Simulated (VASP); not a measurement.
# RuIBr in VASP: notebook, part 2 of 2

VASP 6.6.1.

## 4. Single point, PBE

This run uses another cell than the first one.

Input file INCAR:

```
SYSTEM = RuIBr
PREC     = Accurate       ! precision mode
ENCUT    = 520            ! plane-wave cutoff, eV
EDIFF    = 1E-6           ! SCF threshold, eV
ISMEAR   = -1             ! smearing method
SIGMA    = 0.02           ! smearing width, eV
LREAL    = .False.        ! projectors in reciprocal space
LASPH    = .True.         ! aspherical terms in the spheres
NELM     = 80             ! most SCF steps
ALGO     = Normal         ! electronic algorithm
ISIF     = 2              ! what is computed and relaxed
LWAVE    = .False.        ! write WAVECAR
LCHARG   = .False.        ! write CHGCAR
LDIPOL   = .True.       
IDIPOL   = 3            
DIPOL    = 0.5 0.5 0.291
GGA      = PE             ! functional
NBANDS   = 21             ! bands
```

Input file KPOINTS:

```
regular mesh
0
Gamma
  12 12 1
  0 0 0
```

Input file POSCAR:

```
RuIBr
1.0
    3.7389871815      0.0000000000      0.0000000000
   -1.8694935908      3.2380578836      0.0000000000
    0.0000000000      0.0000000000     30.9649853632
Ru Br I
1 1 1
Direct
    0.3333333333      0.6666666667      0.2846937096
    0.6666666667      0.3333333333      0.3458698790
    0.6666666667      0.3333333333      0.2413890277
```

On the command line:

```
> cat potpaw_PBE.64/Ru_pv/POTCAR potpaw_PBE.64/Br/POTCAR potpaw_PBE.64/I/POTCAR > POTCAR
> mpirun -np 1 vasp_std > vasp.out
```

Wall time 3.6 min (1 thread of Intel Xeon Platinum 8488C (Sapphire Rapids), shared host); peak memory 0.55 GiB.

Results (log left out):

```yaml
Free_energy: -11.3689 eV
Largest_force: 0.082 eV/Å
Band_gap_on_the_k_mesh: 0.57 eV (least direct gap 0.64 eV)
```

Forces on the atoms (eV/Å):
```
Ru   0.000  0.000 -0.023
Br   0.000  0.000  0.082
I    0.000  0.000 -0.059
```

Levels at points of the mesh, in eV from the valence-band top:
```tsv
k point	band 10	band 11	band 12	band 13	band 14	band 15	band 16	band 17	band 18	band 19
(0.00, 0.00, 0.00)	-2.44	-2.44	-0.95	-0.30	-0.30	1.20	1.20	2.69	3.50	3.85
(0.50, 0.00, 0.00)	-2.69	-2.45	-1.66	-0.62	-0.56	0.63	1.10	3.37	4.86	6.00
```

Caveat: spin-orbit coupling is left out, which moves the levels of the heavy elements.

## 5. Single point, LDA

This run uses another cell than the first one.

Input file INCAR:

```
PREC = Accurate
ENCUT = 520
EDIFF = 1E-6
ISMEAR = 0
SIGMA = 0.01
LREAL = F
LASPH = T
NELM = 100
ALGO = Normal
ISIF = 2
LWAVE = F
LCHARG = F
LDIPOL = T
IDIPOL = 3
DIPOL = 0.5 0.5 0.291
NBANDS = 21
```

Input file KPOINTS:

```
regular mesh
0
Gamma
  12 12 1
```

POSCAR is that of step 4.

Potentials or basis: VASP PAW LDA potentials, release 64 (Ru_pv, Br, I).

On the command line:

```
> cat potpaw_LDA.64/Ru_pv/POTCAR potpaw_LDA.64/Br/POTCAR potpaw_LDA.64/I/POTCAR > POTCAR
> mpirun -np 1 vasp_std > vasp.out
```

It took 3.3 min on 1 thread of Intel Xeon Platinum 8488C (Sapphire Rapids), shared host; peak memory 0.45 GiB.

The run converged. Its results:

* Free energy: -13.6062 eV
* Largest force: 0.716 eV/Å
* Band gap on the k mesh: 0.51 eV (least direct gap 0.58 eV)

Forces in eV/Å, atoms in the order of the input:
```
Ru   0.000  0.000 -0.261
Br   0.000  0.000 -0.454
I    0.000  0.000  0.716
```

Levels at points of the mesh, in eV from the valence-band top:
```
           k point  band 11  band 12  band 13  band 14  band 15  band 16  band 17  band 18
(0.00, 0.00, 0.00)    -2.47    -0.95    -0.31    -0.31     1.15     1.15     2.67     3.59
(0.50, 0.00, 0.00)    -2.47    -1.67    -0.63    -0.56     0.56     1.04     3.25     4.79
```

Caveat: spin-orbit coupling is left out, which moves the levels of the heavy elements.

## 6. Single point, PBE

This run uses another cell than the first one.

Input file INCAR:

```
SYSTEM = RuIBr
  PREC = Accurate
  ENCUT = 520
  EDIFF = 1E-6
  ISMEAR = -1
  SIGMA = 0.02
  LREAL = .FALSE.
  LASPH = .TRUE.
  NELM = 80
  ALGO = Normal
  ISIF = 2
  LWAVE = .FALSE.
  LCHARG = .FALSE.
  LDIPOL = .TRUE.
  IDIPOL = 3
  DIPOL = 0.5 0.5 0.291
  GGA = PE
  NBANDS = 21
```

Input file KPOINTS:

```
regular mesh
0
G
  12 12 1
  0 0 0
```

Input file POSCAR:

```
RuIBr
1.0
    3.7604900975      0.0000000000      0.0000000000
   -1.8802450488      3.2566799551      0.0000000000
    0.0000000000      0.0000000000     30.9649853632
Ru Br I
1 1 1
Direct
    0.3333333333      0.6666666667      0.2845756264
    0.6666666667      0.3333333333      0.3460218656
    0.6666666667      0.3333333333      0.2413551243
```

Potentials or basis: VASP PAW PBE potentials, release 64 (Ru_pv, Br, I).

On the command line:

```
> cat potpaw_PBE.64/Ru_pv/POTCAR potpaw_PBE.64/Br/POTCAR potpaw_PBE.64/I/POTCAR > POTCAR
> mpirun -np 1 vasp_std > vasp.out
```

OUTCAR:

```text
SYSTEM = RuIBr
   PREC = Accurate
   ENCUT = 520
   EDIFF = 1E-6
   ISMEAR = -1
   LREAL = .FALSE.
   LASPH = .TRUE.
   NELM = 80
   ISIF = 2
   GGA = PE

 ion  position               nearest neighbor table
   1  0.333  0.667  0.285-   3 2.55   3 2.55   3 2.55   2 2.89   2 2.89   2 2.89
   2  0.667  0.333  0.346-   1 2.89   1 2.89   1 2.89
   3  0.667  0.333  0.241-   1 2.55   1 2.55   1 2.55

  LATTYP: Found a hexagonal cell.
 ALAT       =     3.7604900975
 C/A-ratio  =     8.2342951478

  Lattice vectors:

 A1 = (   3.7604900975,   0.0000000000,   0.0000000000)
 A2 = (  -1.8802450488,   3.2566799551,   0.0000000000)
 A3 = (   0.0000000000,   0.0000000000,  30.9649853632)

Analysis of symmetry for initial positions (statically):
=====================================================================
 Subroutine PRICEL returns:
 Original cell was already a primitive cell.

 Routine SETGRP: Setting up the symmetry group for a
 hexagonal supercell.

 Subroutine GETGRP returns: Found  6 space group operations
 (whereof  6 operations were pure point group operations)
 out of a pool of 24 trial point group operations.

[... 163 lines left out ...]
 cond. band min:      -1.9857759943   @ k =   0.1667   0.1667   0.0000
 fundamental gap:      0.5824686612
 Fermi energy:        -2.3016656484

 k-point     1 :       0.0000    0.0000    0.0000
  band No.  band energies     occupation
      1     -45.0615      2.00000
      2     -44.8167      2.00000
      3     -44.8167      2.00000
      4     -17.9458      2.00000
      5     -17.1624      2.00000
      6      -8.6231      2.00000
[... 445 lines left out ...]
     20       4.4634      0.00000
     21       5.0264      0.00000

------------------------ aborting loop because EDIFF is reached ----------------------------------------

 vacuum level on the upper side and lower side of the slab       (xc-potential included)         1.141        -1.154

  FORCE on cell =-STRESS in cart. coord.  units (eV):
  Direction    XX          YY          ZZ          XY          YZ          ZX
  --------------------------------------------------------------------------------------
  -------------------------------------------------------------------------------------
  Total       -0.0707995     -0.0707995     -0.0343050      0.0000000      0.0000000     -0.0000000
  in kB       -0.2991234     -0.2991234     -0.1449366      0.0000000      0.0000000     -0.0000000
  external PRESSURE =      -0.2477278 kB  Pullay stress =       0.0000000 kB

 VOLUME and BASIS-vectors are now :
 -----------------------------------------------------------------------------
  energy-cutoff  :      520.00
  volume of cell :      379.22
      direct lattice vectors                 reciprocal lattice vectors
     3.760490097  0.000000000  0.000000000     0.265922785  0.153530592  0.000000000
    -1.880245049  3.256679955  0.000000000     0.000000000  0.307061183  0.000000000
     0.000000000  0.000000000 30.964985363     0.000000000  0.000000000  0.032294541

 POSITION                                       TOTAL-FORCE (eV/Angst)
 -----------------------------------------------------------------------------------
     -0.00000      2.17112      8.81188         0.000000     -0.000000     -0.022512
      1.88025      1.08556     10.71456         0.000000      0.000000      0.000574
      1.88025      1.08556      7.47356        -0.000000     -0.000000      0.021937
 -----------------------------------------------------------------------------------
    total drift:                               -0.000000      0.000000     -0.000193

  FREE ENERGIE OF THE ION-ELECTRON SYSTEM (eV)
  ---------------------------------------------------
  free  energy   TOTEN  =       -11.3713639206 eV

  energy  without entropy=      -11.3713638898  energy(sigma->0) =      -11.37136391

 vacuum level on the upper side and lower side of the slab         3.281         0.948
```

OSZICAR:

```text
N       E                     dE             d eps       ncg     rms          rms(c)
DAV:   1     0.159226870342E+03    0.15923E+03   -0.11930E+04  1102   0.956E+02
DAV:   2     0.323604930442E+01   -0.15599E+03   -0.14989E+03  1204   0.185E+02
DAV:   3    -0.115857536988E+02   -0.14822E+02   -0.14724E+02   998   0.536E+01
[... 15 lines left out ...]
DAV:  19    -0.113713537309E+02   -0.11558E-04   -0.25041E-07   717   0.213E-03    0.501E-04
DAV:  20    -0.113713608515E+02   -0.71206E-05   -0.19501E-07   669   0.142E-03    0.506E-04
DAV:  21    -0.113713620803E+02   -0.12288E-05   -0.17559E-08   665   0.595E-04    0.252E-04
DAV:  22    -0.113713636986E+02   -0.16183E-05   -0.43641E-08   618   0.513E-04    0.271E-04
DAV:  23    -0.113713639206E+02   -0.22199E-06   -0.17197E-09   664   0.218E-04
   1 F= -.11371364E+02 E0= -.11371364E+02  d E =-.307995E-07
```

stdout:

```text
POSCAR found type information on POSCAR RuBrI
 POSCAR found :  3 types and       3 ions
 scaLAPACK will be used
 LDA part: xc-table for (Slater+PW92), standard interpolation
 POSCAR, INCAR and KPOINTS ok, starting setup
 FFT: planning ... GRIDC
 FFT: planning ... GRID_SOFT
 FFT: planning ... GRID
 WAVECAR not read
 entering main loop
```

Run time: 3.5 min. Hardware: 1 thread of Intel Xeon Platinum 8488C (Sapphire Rapids), shared host; peak memory 0.55 GiB.

Results:

```yaml
Free_energy: -11.3714 eV
Largest_force: 0.023 eV/Å
Band_gap_on_the_k_mesh: 0.58 eV (least direct gap 0.65 eV)
```

Forces in eV/Å, atoms in the order of the input:
```
Ru   0.000  0.000 -0.023
Br   0.000  0.000  0.001
I    0.000  0.000  0.022
```

Caveat: spin-orbit coupling is left out, which moves the levels of the heavy elements.

## 7. Single point, r2SCAN

This run uses another cell than the first one.

Input file POSCAR:

```
RuIBr
1.0
    3.7389871815      0.0000000000      0.0000000000
   -1.8694935908      3.2380578836      0.0000000000
    0.0000000000      0.0000000000     30.9649853632
Ru Br I
1 1 1
Direct
    0.3333333333      0.6666666667      0.2846937096
    0.6666666667      0.3333333333      0.3458698790
    0.6666666667      0.3333333333      0.2413890277
```

Input file INCAR.step1:

```
PREC = Accurate
ENCUT = 520
ISMEAR = -1
SIGMA = 0.02
LREAL = F
LASPH = T
NELM = 100
LDIPOL = T
IDIPOL = 3
DIPOL = 0.5 0.5 0.291
NBANDS = 21
GGA = PE
ALGO = Normal
EDIFF = 1E-4
LWAVE = T
LCHARG = F
```

Input file INCAR.step2:

```
PREC = Accurate
ENCUT = 520
EDIFF = 1E-6
ISMEAR = -1
SIGMA = 0.02
LREAL = F
LASPH = T
NELM = 100
ALGO = Normal
ISIF = 2
LWAVE = F
LCHARG = F
LDIPOL = T
IDIPOL = 3
DIPOL = 0.5 0.5 0.291
METAGGA = R2SCAN
LMIXTAU = T
NBANDS = 21
ISTART = 1
```

Input file KPOINTS:

```
regular mesh
0
Gamma
  12 12 1
```

Potentials or basis: VASP PAW PBE potentials, release 64 (Ru_pv, Br, I).

On the command line:

```
> cat potpaw_PBE.64/Ru_pv/POTCAR potpaw_PBE.64/Br/POTCAR potpaw_PBE.64/I/POTCAR > POTCAR
> cp INCAR.step1 INCAR
> mpirun -np 1 vasp_std > vasp.out
> cp INCAR.step2 INCAR
> mpirun -np 1 vasp_std > vasp.out
```

OUTCAR:

```text
PREC = Accurate
   ENCUT = 520
   EDIFF = 1E-6
   ISMEAR = -1
   LREAL = F
   LASPH = T
   NELM = 100
   ISIF = 2
   METAGGA = R2SCAN
   ISTART = 1

 ion  position               nearest neighbor table
   1  0.333  0.667  0.285-   3 2.54   3 2.54   3 2.54   2 2.87   2 2.87   2 2.87
   2  0.667  0.333  0.346-   1 2.87   1 2.87   1 2.87
   3  0.667  0.333  0.241-   1 2.54   1 2.54   1 2.54

  LATTYP: Found a hexagonal cell.
 ALAT       =     3.7389871815
 C/A-ratio  =     8.2816505808

[... 645 lines left out ...]
  FORCE on cell =-STRESS in cart. coord.  units (eV):
  Direction    XX          YY          ZZ          XY          YZ          ZX
  --------------------------------------------------------------------------------------
  -------------------------------------------------------------------------------------
  Total       -0.0392817     -0.0392817     -0.0348181      0.0000000      0.0000000     -0.0000000
  in kB       -0.1678770     -0.1678770     -0.1488013      0.0000000      0.0000000     -0.0000000
  external PRESSURE =      -0.1615184 kB  Pullay stress =       0.0000000 kB

 VOLUME and BASIS-vectors are now :
 -----------------------------------------------------------------------------
  energy-cutoff  :      520.00
  volume of cell :      374.89
      direct lattice vectors                 reciprocal lattice vectors
     3.738987182  0.000000000  0.000000000     0.267452107  0.154413546  0.000000000
    -1.869493591  3.238057884  0.000000000     0.000000000  0.308827092  0.000000000
     0.000000000  0.000000000 30.964985363     0.000000000  0.000000000  0.032294541

 POSITION                                       TOTAL-FORCE (eV/Angst)
 -----------------------------------------------------------------------------------
     -0.00000      2.15871      8.81554         0.000000     -0.000000     -0.027898
      1.86949      1.07935     10.70986        -0.000000      0.000000      0.003548
      1.86949      1.07935      7.47461         0.000000      0.000000      0.024350
 -----------------------------------------------------------------------------------
    total drift:                               -0.000001      0.000000      0.001241

  FREE ENERGIE OF THE ION-ELECTRON SYSTEM (eV)
  ---------------------------------------------------
  free  energy   TOTEN  =       -62.4364882409 eV

  energy  without entropy=      -62.4364882407  energy(sigma->0) =      -62.43648824

 vacuum level on the upper side and lower side of the slab         3.401         0.908
```

OUTCAR.step1:

```text
PREC = Accurate
   ENCUT = 520
   ISMEAR = -1
   LREAL = F
   LASPH = T
   NELM = 100
   GGA = PE
   EDIFF = 1E-4

 ion  position               nearest neighbor table
[... 673 lines left out ...]
      1.86949      1.07935     10.70986        -0.000000      0.000000      0.079793
      1.86949      1.07935      7.47461         0.000000      0.000000     -0.060957
 -----------------------------------------------------------------------------------
    total drift:                               -0.000000     -0.000000      0.001547

  FREE ENERGIE OF THE ION-ELECTRON SYSTEM (eV)
  ---------------------------------------------------
  free  energy   TOTEN  =       -11.3684954751 eV

  energy  without entropy=      -11.3684954422  energy(sigma->0) =      -11.36849546

 vacuum level on the upper side and lower side of the slab         2.915         0.490
```

It took 10 min on 1 thread of Intel Xeon Platinum 8488C (Sapphire Rapids), shared host; peak memory 0.59 GiB.

What came out:

| Quantity | Value |
| --- | --- |
| Free energy | -62.4365 eV |
| Largest force | 0.028 eV/Å |
| Band gap on the k mesh | 0.81 eV (least direct gap 0.85 eV) |

Forces on the atoms (eV/Å):
```
Ru   0.000  0.000 -0.028
Br   0.000  0.000  0.004
I    0.000  0.000  0.024
```

Caveat: the PAW data sets were made with another functional, which shifts forces and pressure a little; spin-orbit coupling is left out, which moves the levels of the heavy elements.

## 8. Overview

| level | potentials or basis | cell | smearing | gap on the mesh (eV) | largest force (eV/Å) |
| --- | --- | --- | --- | --- | --- |
| LDA | VASP PAW LDA potentials, release 64 (Ru_pv, Br, I) | a = 3.659, b = 3.659, c = 30.965 Å, angles 90.0, 90.0, 120.0°, 3 atoms, atomic positions A | fermi-dirac 0.02 eV | 0.51 | 0.01 |
| PBEsol | VASP PAW PBE potentials, release 64 (Ru_pv, Br, I) | a = 3.692, b = 3.692, c = 30.965 Å, angles 90.0, 90.0, 120.0°, 3 atoms, atomic positions B | fermi-dirac 0.02 eV | 0.56 | 0.01 |
| PBE | VASP PAW PBE potentials, release 64 (Ru_pv, Br, I) | a = 3.739, b = 3.739, c = 30.965 Å, angles 90.0, 90.0, 120.0°, 3 atoms, atomic positions C | fermi-dirac 0.02 eV | 0.57 | 0.08 |
| LDA | VASP PAW LDA potentials, release 64 (Ru_pv, Br, I) | a = 3.739, b = 3.739, c = 30.965 Å, angles 90.0, 90.0, 120.0°, 3 atoms, atomic positions C | gaussian 0.01 eV | 0.51 | 0.72 |
| PBE | VASP PAW PBE potentials, release 64 (Ru_pv, Br, I) | a = 3.760, b = 3.760, c = 30.965 Å, angles 90.0, 90.0, 120.0°, 3 atoms, atomic positions D | fermi-dirac 0.02 eV | 0.58 | 0.02 |
| r2SCAN | VASP PAW PBE potentials, release 64 (Ru_pv, Br, I) | a = 3.739, b = 3.739, c = 30.965 Å, angles 90.0, 90.0, 120.0°, 3 atoms, atomic positions C | fermi-dirac 0.02 eV | 0.81 | 0.03 |

Alike in all rows: task single point; no spin polarisation; k mesh 12 × 12 × 1; cutoff (eV) 520.

Caveats: spin-orbit coupling is left out, which moves the levels of the heavy elements; the PAW data sets were made with another functional, which shifts forces and pressure a little (at least some runs).

Total energies depend on the potentials used, so only differences within one code and one set of settings carry meaning.
